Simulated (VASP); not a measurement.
**Zr2N: single point with PBE+D3(BJ)**

Zr2N, a slab with vacuum:

```
Zr N
1.0
     3.21740    0.00000    0.00000
    -1.60870    2.78635    0.00000
     0.00000    0.00000   22.49101
Zr N
4 2
Direct
  0.33333 0.66667 0.31104
  0.66667 0.33333 0.20008
  0.16667 0.33333 0.65764
  0.83333 0.66667 0.54669
  0.00000 0.00000 0.25556
  0.50000 0.00000 0.60216
```

This cell differs from its parent crystal: layers slid over each other.

```yaml
Program: VASP 6.6.1
Task: single point
Functional: PBE
Dispersion: D3(BJ)
Potentials_or_basis: VASP PAW PBE potentials, release 64 (Zr_sv, N)
Cutoff: 520 eV
k_mesh: 12 × 12 × 1
Occupations: gaussian, width 0.1 eV
Spin: no spin polarisation
Dipole_correction: yes
Further_INCAR_settings: ALGO = Normal; EDIFF = 1e-06; NBANDS = 38; NELMDL = -8
```

| Item | Value |
| --- | --- |
| Largest force | 0.408 eV/Å |
| Band gap on the k mesh | zero (bands 29 and 30 overlap by 0.82 eV) |
| Dispersion energy per atom | -0.292 eV |

Forces in eV/Å, atoms in the order of the input:
```
Zr   0.000  0.001  0.408
Zr   0.000  0.002 -0.044
Zr   0.000  0.002  0.044
Zr   0.000  0.001 -0.408
N    0.000 -0.002 -0.055
N    0.000 -0.002  0.055
```

Levels at points of the mesh, in eV from the Fermi level:
| k point | band 26 | band 27 | band 28 | band 29 | band 30 | band 31 | band 32 | band 33 | band 34 | band 35 |
| --- | --- | --- | --- | --- | --- | --- | --- | --- | --- | --- |
| (0.00, 0.00, 0.00) | -1.61 | -0.92 | -0.25 | -0.10 | 0.46 | 0.50 | 0.50 | 0.50 | 0.50 | 1.76 |
| (0.50, 0.00, 0.00) | -2.45 | 0.25 | 0.25 | 0.43 | 0.43 | 1.58 | 1.58 | 2.23 | 2.23 | 2.60 |
| (0.00, 0.50, 0.00) | -2.45 | 0.15 | 0.32 | 0.40 | 0.57 | 1.54 | 1.59 | 1.98 | 2.35 | 2.52 |

Wall time 14 min on 1 thread of Oxide Virtual Turin-like Processor, on a shared host, peak memory 0.42 GiB.

Caveat: the cell differs from its parent crystal (layers slid over each other).
